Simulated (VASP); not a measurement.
# WSe2 in VASP: single point with PBEsol+D3(BJ)

Aim: the single point of WSe2 with PBEsol+D3(BJ).

All numbers are computed with VASP 6.6.1; they aren't measurements. Logs are shortened: lines on timing, memory, paths and dates and some standing lists are left out, and cuts for length are marked.

### Step 1. The cell of the first run

The cell holds a sheet with vacuum, 3 atoms: a = 3.240 Å, b = 3.240 Å, c = 30.520 Å, α = 90.00°, β = 90.00°, γ = 120.00°.

### Step 2. Single point, PBEsol+D3(BJ)

INCAR

```
ALGO = Normal
DIPOL = 0.5 0.5 0.284
EDIFF = 1E-6
ENCUT = 400
GGA = PS
GGA_COMPAT = False
IDIPOL = 3
ISIF = 2
ISMEAR = 0
IVDW = 12
LASPH = True
LCHARG = True
LDIPOL = True
LELF = True
LREAL = False
LVACPOTAV = True
LVHAR = True
LWAVE = False
NBANDS = 20
NELM = 120
NELMDL = -8
PREC = Accurate
SIGMA = 0.03
```

KPOINTS

```
k-points
0
Gamma
  12 12 1
```

POSCAR

```
WSe2
1.0
    3.2404360152      0.0000000000      0.0000000000
   -1.6202180076      2.8062999085      0.0000000000
    0.0000000000      0.0000000000     30.5199999966
Se W
2 1
Direct
    0.6666666667      0.3333333333      0.2293367589
    0.6666666667      0.3333333333      0.3394705806
    0.3333333333      0.6666666667      0.2844036698
```

Potentials or basis: VASP PAW PBE potentials, release 64 (Se, W_sv).

Launch:

```
$ cat potpaw_PBE.64/Se/POTCAR potpaw_PBE.64/W_sv/POTCAR > POTCAR
$ mpirun -np 1 vasp_std > vasp.out
```

OUTCAR:

```text
EDIFF = 1E-6
   ENCUT = 400
   GGA = PS
   ISIF = 2
   ISMEAR = 0
   IVDW = 12
   LASPH = True
   LREAL = False
   NELM = 120
   NELMDL = -8
   PREC = Accurate
 IVDW          = 12

 ion  position               nearest neighbor table
   1  0.667  0.333  0.229-   3 2.51   3 2.51   3 2.51
   2  0.667  0.333  0.339-   3 2.51   3 2.51   3 2.51
   3  0.333  0.667  0.284-   2 2.51   2 2.51   2 2.51   1 2.51   1 2.51   1 2.51

  LATTYP: Found a hexagonal cell.
 ALAT       =     3.2404360152
 C/A-ratio  =     9.4184856153

  Lattice vectors:

 A1 = (   3.2404360152,   0.0000000000,   0.0000000000)
 A2 = (  -1.6202180076,   2.8062999085,   0.0000000000)
 A3 = (   0.0000000000,   0.0000000000,  30.5199999966)

Analysis of symmetry for initial positions (statically):
=====================================================================
 Subroutine PRICEL returns:
 Original cell was already a primitive cell.

 Routine SETGRP: Setting up the symmetry group for a
 hexagonal supercell.

 Subroutine GETGRP returns: Found 12 space group operations
 (whereof  6 operations were pure point group operations)
 out of a pool of 24 trial point group operations.

The static configuration has the point symmetry C_3v.
 The point group associated with its full space group is D_3h.

Analysis of symmetry for dynamics (positions and initial velocities):
=====================================================================
 Subroutine PRICEL returns:
 Original cell was already a primitive cell.

 Routine SETGRP: Setting up the symmetry group for a
 hexagonal supercell.

 Subroutine GETGRP returns: Found 12 space group operations
 (whereof  6 operations were pure point group operations)
 out of a pool of 24 trial point group operations.

The dynamic configuration has the point symmetry C_3v.
 The point group associated with its full space group is D_3h.

 Subroutine INISYM returns: Found 12 space group operations
 (whereof  6 operations are pure point group operations),
 and found     1 'primitive' translations

----------------------------------------------------------------------------------------

                                     Primitive cell

  volume of cell :     277.5377

  direct lattice vectors                    reciprocal lattice vectors
     3.240436015  0.000000000  0.000000000     0.308600446  0.178170551  0.000000000
    -1.620218008  2.806299909  0.000000000     0.000000000  0.356341101  0.000000000
     0.000000000  0.000000000 30.519999997     0.000000000  0.000000000  0.032765400

  length of vectors
     3.240436015  3.240436015 30.519999997     0.356341101  0.356341101  0.032765400

  position of ions in fractional coordinates (direct lattice)
     0.666666667  0.333333333  0.229336759
     0.666666667  0.333333333  0.339470581
     0.333333333  0.666666667  0.284403670

  ion indices of the primitive-cell ions
   primitive index   ion index
                 1           1
                 2           2
                 3           3

----------------------------------------------------------------------------------------

 KPOINTS: k-points

Automatic generation of k-mesh.
 Grid dimensions read from file:
 generate k-points for:   12   12    1

 Generating k-lattice:

  Cartesian coordinates                     Fractional coordinates (reciprocal lattice)
     0.025716704  0.014847546  0.000000000     0.083333333  0.000000000  0.000000000
     0.000000000  0.029695092  0.000000000     0.000000000  0.083333333  0.000000000
     0.000000000  0.000000000  0.032765400     0.000000000  0.000000000  1.000000000

  Length of vectors
     0.029695092  0.029695092  0.032765400

  Shift w.r.t. Gamma in fractional coordinates (k-lattice)
     0.000000000  0.000000000  0.000000000

 Subroutine IBZKPT returns following result:
 ===========================================

 Found     19 irreducible k-points:

 Following reciprocal coordinates:
            Coordinates               Weight
  0.000000  0.000000  0.000000      1.000000
  0.083333  0.000000  0.000000      6.000000
  0.166667  0.000000  0.000000      6.000000
  0.250000  0.000000  0.000000      6.000000
  0.333333  0.000000  0.000000      6.000000
  0.416667  0.000000  0.000000      6.000000
[... 11 lines left out ...]
  0.333333  0.250000  0.000000     12.000000
  0.333333  0.333333  0.000000      2.000000
   k-points           NKPTS =     19   k-points in BZ     NKDIM =     19   number of bands    NBANDS=     20
   number of dos      NEDOS =    301   number of ions     NIONS =      3
   total plane-waves  NPLWV = 115200
   dimension x,y,z NGX =    24 NGY =   24 NGZ =  200
   dimension x,y,z NGXF=    48 NGYF=   48 NGZF=  400
   ions per type =               2   1
   NGX,Y,Z   is equivalent  to a cutoff of  12.31, 12.31, 10.89 a.u.
   NGXF,Y,Z  is equivalent  to a cutoff of  24.63, 24.63, 21.79 a.u.
 SYSTEM =  unknown system
   PREC   = accura    normal or accurate (medium, high low for compatibility)
   ISTART =      0    job   : 0-new  1-cont  2-samecut
   ICHARG =      2    charge: 1-file 2-atom 10-const
   ISPIN  =      1    spin polarized calculation?
   LNONCOLLINEAR =      F non collinear calculations
   LSORBIT =      F    spin-orbit coupling
   LASPH  =      T    aspherical Exc in radial PAW
   ENCUT  =  400.0 eV  29.40 Ry    5.42 a.u.   5.28  5.28 49.77*2*pi/ulx,y,z
   NELM   =    120;   NELMIN=  2; NELMDL= -8     # of ELM steps
   EDIFF  = 0.1E-05   stopping-criterion for ELM
   LREAL  =      F    real-space projection
   EDIFFG = 0.1E-04   stopping-criterion for IOM
   NSW    =      0    number of steps for IOM
   IBRION =     -1    ionic relax: 0-MD 1-quasi-New 2-CG
   NFREE  =      0    steps in history (QN), initial steepest desc. (CG)
   ISIF   =      2    stress and relaxation
   ISYM   =      2    0-nonsym 1-usesym 2-fastsym
   POTIM  = 0.5000    time-step for ionic-motion
   TEBEG  =    0.0;   TEEND  =   0.0 temperature during run
   PSTRESS=    0.0 pullay stress
   NELECT =      26.0000    total number of electrons
   NUPDOWN=      -1.0000    fix difference up-down
   EMIN   =  10.00;   EMAX   =-10.00  energy-range for DOS
   EFERMI =   0.00;   METHOD = LEGACY
   ISMEAR =     0;   SIGMA  =   0.03  broadening in eV -4-tet -1-fermi 0-gaus
   EFERMI_NEDOS =   21; number of points for ismear=-14 and -15
   IALGO  =     38    algorithm
   IMIX   =      4    mixing-type and parameters
     AMIX     =   0.40;   BMIX     =  1.00
     AMIX_MAG =   1.60;   BMIX_MAG =  1.00
  volume/ion in A,a.u.               =      92.51       624.31
  Fermi-wavevector in a.u.,A,eV,Ry     =   0.743519  1.405047  7.521575  0.552820
  Thomas-Fermi vector in A             =   1.838653
   LORBIT       =      0    0 simple, 1 ext, 2 COOP (PROOUT), +10 PAW based schemes
   GGA     = PS    functional components
   LHFCALC =     F    Hartree Fock is set to
   AEXX    =    0.0000 exact exchange contribution
   IVDW    =    12    specifies the selected vdW correction
   LEPSILON=     F    determine dielectric tensor
   LRPA    =     F    only Hartree local field effects (RPA)
 non-spin polarized calculation
 Gauss-broadening in eV      SIGMA  =   0.03
  energy-cutoff  :      400.00
  volume of cell :      277.54
 maximum number of plane-waves:      5075
 NGX is ok and might be reduce to    24

 dipolmoment           0.000000      0.000000     -0.000017 electrons x Angstroem

 number of electron      26.0000003 magnetization

 dipolmoment           0.000000      0.000000      0.000003 electrons x Angstroem

 Free energy of the ion-electron system (eV)
  ---------------------------------------------------
  ext. energy  EPLUGINS =         0.00000000
  ---------------------------------------------------
  free energy    TOTEN  =       -23.22463658 eV

  energy without entropy =      -23.22463658  energy(sigma->0) =      -23.22463658

 E-fermi :  -2.5107     XC(G=0):  -2.6920

 val. band max:       -2.7152762413   @ k =   0.3333   0.3333   0.0000
 cond. band min:      -1.0654870232   @ k =   0.1667   0.1667   0.0000
 fundamental gap:      1.6497892181
 Fermi energy:        -2.5107301125

 k-point     1 :       0.0000    0.0000    0.0000
  band No.  band energies     occupation
      1     -76.6227      2.00000
      2     -40.9117      2.00000
      3     -40.7296      2.00000
      4     -40.7296      2.00000
      5     -17.7165      2.00000
      6     -16.4163      2.00000
[... 12 lines left out ...]
     19       2.0777      0.00000
     20       2.4224      0.00000

 k-point     2 :       0.0833    0.0000    0.0000
  band No.  band energies     occupation
      1     -76.6219      2.00000
      2     -40.9081      2.00000
      3     -40.7485      2.00000
      4     -40.7340      2.00000
      5     -17.6041      2.00000
      6     -16.3590      2.00000
[... 12 lines left out ...]
     19       2.2207      0.00000
     20       2.5812      0.00000

 k-point     3 :       0.1667    0.0000    0.0000
  band No.  band energies     occupation
      1     -76.6195      2.00000
      2     -40.8982      2.00000
      3     -40.7997      2.00000
      4     -40.7460      2.00000
      5     -17.2811      2.00000
      6     -16.1947      2.00000
[... 12 lines left out ...]
     19       2.6260      0.00000
     20       2.9893      0.00000

 k-point     4 :       0.2500    0.0000    0.0000
  band No.  band energies     occupation
      1     -76.6162      2.00000
      2     -40.8846      2.00000
      3     -40.8688      2.00000
      4     -40.7623      2.00000
      5     -16.7928      2.00000
      6     -15.9486      2.00000
[... 314 lines left out ...]
 k-point    18 :       0.3333    0.2500    0.0000
  band No.  band energies     occupation
      1     -76.6085      2.00000
      2     -40.9573      2.00000
      3     -40.8745      2.00000
      4     -40.8525      2.00000
      5     -15.2950      2.00000
      6     -15.2024      2.00000
[... 12 lines left out ...]
     19       4.5143      0.00000
     20       5.7747      0.00000

 k-point    19 :       0.3333    0.3333    0.0000
  band No.  band energies     occupation
      1     -76.6081      2.00000
      2     -40.9355      2.00000
      3     -40.9078      2.00000
      4     -40.8507      2.00000
      5     -15.1947      2.00000
      6     -15.1480      2.00000
[... 12 lines left out ...]
     19       3.9111      0.00000
     20       6.0070      0.00000

------------------------ aborting loop because EDIFF is reached ----------------------------------------

 Edisp (eV)   -0.87573

 E8    (eV) :    -0.6110

  FORCE on cell =-STRESS in cart. coord.  units (eV):
  Direction    XX          YY          ZZ          XY          YZ          ZX
  --------------------------------------------------------------------------------------
  -------------------------------------------------------------------------------------
  Total       0.13028     0.13028     0.19113     0.00000     0.00000     0.00000
  in kB       0.75206     0.75206     1.10337     0.00000     0.00000     0.00000
  external pressure =        0.87 kB  Pullay stress =        0.00 kB

 VOLUME and BASIS-vectors are now :
 -----------------------------------------------------------------------------
  energy-cutoff  :      400.00
  volume of cell :      277.54
      direct lattice vectors                 reciprocal lattice vectors
     3.240436015  0.000000000  0.000000000     0.308600446  0.178170551  0.000000000
    -1.620218008  2.806299909  0.000000000     0.000000000  0.356341101  0.000000000
     0.000000000  0.000000000 30.519999997     0.000000000  0.000000000  0.032765400

 POSITION                                       TOTAL-FORCE (eV/Angst)
 -----------------------------------------------------------------------------------
      1.62022      0.93543      6.99936        -0.000000     -0.000000     -0.065525
      1.62022      0.93543     10.36064        -0.000000      0.000000      0.065525
     -0.00000      1.87087      8.68000         0.000000     -0.000000     -0.000000
 -----------------------------------------------------------------------------------
    total drift:                                0.000000     -0.000000      0.000180

  FREE ENERGIE OF THE ION-ELECTRON SYSTEM (eV)
  ---------------------------------------------------
  free  energy   TOTEN  =       -24.1003707793 eV

  energy  without entropy=      -24.1003707793  energy(sigma->0) =      -24.10037078

 vacuum level on the upper side and lower side of the slab         2.396         2.396
```

Wall time 2.4 min (1 thread of Intel Xeon (Emerald Rapids), shared host); peak memory 0.37 GiB.

What came out:

- Free energy: -24.1004 eV
- Largest force: 0.066 eV/Å
- Band gap on the k mesh: 1.65 eV (least direct gap 1.81 eV)
- Dispersion energy per atom: -0.292 eV

Forces on the atoms (eV/Å):
```
Se   0.000  0.000 -0.066
Se   0.000  0.000  0.066
W    0.000  0.000  0.000
```

Caveat: the PAW data sets were made with another functional, which shifts forces and pressure a little; spin-orbit coupling is left out, which moves the levels of the heavy elements.
